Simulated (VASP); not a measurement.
# Cs (R-3m) in VASP: single point with PBE

Aim: the single point of Cs with PBE.

Program: VASP 6.6.1. These are calculated values, not measurements. Logs are shortened: lines on timing, memory, paths and dates and some standing lists are left out, and cuts for length are marked.

## (1) The cell of the first run

Symmetry: R-3m, No. 166, trigonal system. The conventional cell has a = 5.476 Å, b = 5.476 Å, c = 40.534 Å, α = 90.00°, β = 90.00°, γ = 120.00°.

## (2) Single point, PBE

INCAR

```
  PREC = Accurate
  ENCUT = 500
  EDIFF = 1E-6
  ISMEAR = 0
  SIGMA = 0.1
  LREAL = False
  LASPH = True
  NELM = 120
  ALGO = Normal
  ISIF = 2
  LWAVE = False
  LCHARG = False
  GGA = PE
  NBANDS = 50
  GGA_COMPAT = False
```

KPOINTS

```
Automatic mesh
0
Gamma
  9 9 2
```

POSCAR

```
Cs
1.0
    5.4761060481      0.0000000000      0.0000000000
   -2.7380530240      4.7424469515      0.0000000000
    0.0000000000      0.0000000000     40.5338540203
Cs
9
Direct
    0.0000000000      0.0000000000      0.0000000000
    0.3333333333      0.6666666667      0.1111111111
    0.0000000000      0.0000000000      0.2222222222
    0.3333333333      0.6666666667      0.3333333333
    0.6666666667      0.3333333333      0.4444444444
    0.3333333333      0.6666666667      0.5555555556
    0.6666666667      0.3333333333      0.6666666667
    0.0000000000      0.0000000000      0.7777777778
    0.6666666667      0.3333333333      0.8888888889
```

Potentials or basis: VASP PAW PBE potentials, release 64 (Cs_sv).

Command:

```
> cat potpaw_PBE.64/Cs_sv/POTCAR > POTCAR
> mpirun -np 1 vasp_std > vasp.out
```

OUTCAR:

```text
PREC = Accurate
   ENCUT = 500
   EDIFF = 1E-6
   ISMEAR = 0
   LREAL = False
   LASPH = True
   NELM = 120
   ISIF = 2
   GGA = PE

 ion  position               nearest neighbor table
   1  0.000  0.000  0.000-
   2  0.333  0.667  0.111-
   3  0.000  0.000  0.222-
   4  0.333  0.667  0.333-
   5  0.667  0.333  0.444-
   6  0.333  0.667  0.556-
   7  0.667  0.333  0.667-
   8  0.000  0.000  0.778-
   9  0.667  0.333  0.889-

  LATTYP: Found a hexagonal cell.
 ALAT       =     5.4761060481
 C/A-ratio  =     7.4019483305

  Lattice vectors:

 A1 = (   5.4761060481,   0.0000000000,   0.0000000000)
 A2 = (  -2.7380530240,   4.7424469515,   0.0000000000)
 A3 = (   0.0000000000,   0.0000000000,  40.5338540203)

Analysis of symmetry for initial positions (statically):
=====================================================================
 Subroutine PRICEL returns following result:

  LATTYP: Found a trigonal (rhomboedric) cell.
 ALAT       =    13.8762648422
 COS(alpha) =     0.9221302925

  Lattice vectors:

 A1 = (  -2.7380530238,   1.5808156503, -13.5112846721)
 A2 = (   2.7380530235,   1.5808156508, -13.5112846761)
 A3 = (   0.0000000002,  -3.1616313012, -13.5112846721)

   3 primitive cells build up your supercell.

 Routine SETGRP: Setting up the symmetry group for a
 hexagonal supercell.

 Subroutine GETGRP returns: Found 12 space group operations
 (whereof 12 operations were pure point group operations)
 out of a pool of 24 trial point group operations.

The static configuration has the point symmetry D_3d.

Analysis of symmetry for dynamics (positions and initial velocities):
=====================================================================
 Subroutine PRICEL returns following result:

  LATTYP: Found a trigonal (rhomboedric) cell.
 ALAT       =    13.8762648422
 COS(alpha) =     0.9221302925

  Lattice vectors:

 A1 = (  -2.7380530238,   1.5808156503, -13.5112846721)
 A2 = (   2.7380530235,   1.5808156508, -13.5112846761)
 A3 = (   0.0000000002,  -3.1616313012, -13.5112846721)

   3 primitive cells build up your supercell.
[... 108 lines left out ...]
   NELM   =    120;   NELMIN=  2; NELMDL= -5     # of ELM steps
   EDIFF  = 0.1E-05   stopping-criterion for ELM
   LREAL  =      F    real-space projection
   EDIFFG = 0.1E-04   stopping-criterion for IOM
   NSW    =      0    number of steps for IOM
   IBRION =     -1    ionic relax: 0-MD 1-quasi-New 2-CG
   NFREE  =      0    steps in history (QN), initial steepest desc. (CG)
   ISIF   =      2    stress and relaxation
   ISYM   =      2    0-nonsym 1-usesym 2-fastsym
   POTIM  = 0.5000    time-step for ionic-motion
   TEBEG  =    0.0;   TEEND  =   0.0 temperature during run
   PSTRESS=    0.0 pullay stress
   NELECT =      81.0000    total number of electrons
   NUPDOWN=      -1.0000    fix difference up-down
   EMIN   =  10.00;   EMAX   =-10.00  energy-range for DOS
   EFERMI =   0.00;   METHOD = LEGACY
   ISMEAR =     0;   SIGMA  =   0.10  broadening in eV -4-tet -1-fermi 0-gaus
   EFERMI_NEDOS =   21; number of points for ismear=-14 and -15
   IALGO  =     38    algorithm
   IMIX   =      4    mixing-type and parameters
     AMIX     =   0.40;   BMIX     =  1.00
     AMIX_MAG =   1.60;   BMIX_MAG =  1.00
  volume/ion in A,a.u.               =     116.96       789.31
  Fermi-wavevector in a.u.,A,eV,Ry     =   0.696315  1.315845  6.596847  0.484855
  Thomas-Fermi vector in A             =   1.779331
   LORBIT       =      0    0 simple, 1 ext, 2 COOP (PROOUT), +10 PAW based schemes
   GGA     = PE    functional components
   LHFCALC =     F    Hartree Fock is set to
   AEXX    =    0.0000 exact exchange contribution
   IVDW    =     0    specifies the selected vdW correction
   LEPSILON=     F    determine dielectric tensor
   LRPA    =     F    only Hartree local field effects (RPA)
 non-spin polarized calculation
 Gauss-broadening in eV      SIGMA  =   0.10
  energy-cutoff  :      500.00
  volume of cell :     1052.67
 maximum number of plane-waves:     26814
 NGX is ok and might be reduce to    40

 number of electron      80.9999998 magnetization

 Free energy of the ion-electron system (eV)
  ---------------------------------------------------
  ext. energy  EPLUGINS =         0.00000000
  ---------------------------------------------------
  free energy    TOTEN  =        -7.69837880 eV

  energy without entropy =       -7.64726798  energy(sigma->0) =       -7.67282339

 E-fermi :   0.4265     XC(G=0):  -5.3637

 val. band max:        0.4010276447   @ k =   0.2222   0.0000   0.5000
 cond. band min:       0.4463375228   @ k =   0.4444   0.0000   0.0000
 fundamental gap:      0.0453098781
 Fermi energy:         0.4265145791

 k-point     1 :       0.0000    0.0000    0.0000
  band No.  band energies     occupation
      1     -23.4500      2.00000
      2     -23.4494      2.00000
      3     -23.4494      2.00000
      4     -23.4478      2.00000
      5     -23.4478      2.00000
      6     -23.4460      2.00000
[... 1261 lines left out ...]
     49       1.2922      0.00000
     50       1.2944      0.00000

------------------------ aborting loop because EDIFF is reached ----------------------------------------

  FORCE on cell =-STRESS in cart. coord.  units (eV):
  Direction    XX          YY          ZZ          XY          YZ          ZX
  --------------------------------------------------------------------------------------
  -------------------------------------------------------------------------------------
  Total       -0.0675077     -0.0675077      0.0804479     -0.0000000      0.0000000     -0.0000000
  in kB       -0.1027476     -0.1027476      0.1224427     -0.0000000      0.0000000     -0.0000000
  external PRESSURE =      -0.0276842 kB  Pullay stress =       0.0000000 kB

 VOLUME and BASIS-vectors are now :
 -----------------------------------------------------------------------------
  energy-cutoff  :      500.00
  volume of cell :     1052.67
      direct lattice vectors                 reciprocal lattice vectors
     5.476106048  0.000000000  0.000000000     0.182611511  0.105430805  0.000000000
    -2.738053024  4.742446951  0.000000000     0.000000000  0.210861610  0.000000000
     0.000000000  0.000000000 40.533854020     0.000000000  0.000000000  0.024670736

 POSITION                                       TOTAL-FORCE (eV/Angst)
 -----------------------------------------------------------------------------------
      0.00000      0.00000      0.00000        -0.000000      0.000000      0.000000
     -0.00000      3.16163      4.50376        -0.000000      0.000000      0.000683
      0.00000      0.00000      9.00752         0.000000     -0.000000     -0.000683
     -0.00000      3.16163     13.51128         0.000000     -0.000000     -0.000000
      2.73805      1.58082     18.01505        -0.000000      0.000000      0.000683
     -0.00000      3.16163     22.51881         0.000000     -0.000000     -0.000683
      2.73805      1.58082     27.02257        -0.000000      0.000000      0.000000
      0.00000      0.00000     31.52633        -0.000000      0.000000      0.000683
      2.73805      1.58082     36.03009         0.000000     -0.000000     -0.000683
 -----------------------------------------------------------------------------------
    total drift:                               -0.000000      0.000000      0.000000

  FREE ENERGIE OF THE ION-ELECTRON SYSTEM (eV)
  ---------------------------------------------------
  free  energy   TOTEN  =        -7.6983787961 eV

  energy  without entropy=       -7.6472679846  energy(sigma->0) =       -7.67282339
```

OSZICAR:

```text
N       E                     dE             d eps       ncg     rms          rms(c)
DAV:   1     0.681077748737E+03    0.68108E+03   -0.25892E+04  2432   0.114E+03
DAV:   2     0.103205546157E+03   -0.57787E+03   -0.56797E+03  3362   0.209E+02
DAV:   3    -0.479707678572E+01   -0.10800E+03   -0.10719E+03  2820   0.901E+01
DAV:   4    -0.764730686893E+01   -0.28502E+01   -0.28431E+01  2832   0.191E+01
DAV:   5    -0.768464803943E+01   -0.37341E-01   -0.37270E-01  3064   0.192E+00    0.379E-01
DAV:   6    -0.768937223935E+01   -0.47242E-02   -0.16663E-02  2904   0.406E-01    0.261E-01
DAV:   7    -0.769627925713E+01   -0.69070E-02   -0.18218E-02  2872   0.406E-01    0.121E-01
DAV:   8    -0.769831565335E+01   -0.20364E-02   -0.27564E-03  2872   0.166E-01    0.294E-02
DAV:   9    -0.769837804329E+01   -0.62390E-04   -0.12411E-04  2976   0.333E-02    0.852E-03
DAV:  10    -0.769837955572E+01   -0.15124E-05   -0.10533E-05  2112   0.645E-03    0.199E-03
DAV:  11    -0.769837879609E+01    0.75963E-06   -0.14546E-06  2216   0.272E-03
   1 F= -.76983788E+01 E0= -.76728234E+01  d E =-.511108E-01
```

Run time: 13 min. Hardware: 1 thread of Oxide Virtual Turin-like, shared host; peak memory 1.4 GiB.

Results:

```
Free energy            : -7.6984 eV
Pressure               : 0.0 GPa
Band gap on the k mesh : zero (an odd number of electrons rules out a gap without spin polarisation)
```

Caveat: spin-orbit coupling is left out, which moves the levels of the heavy elements.

The gap in the log of VASP goes by the Fermi energy; the results here count the filled bands.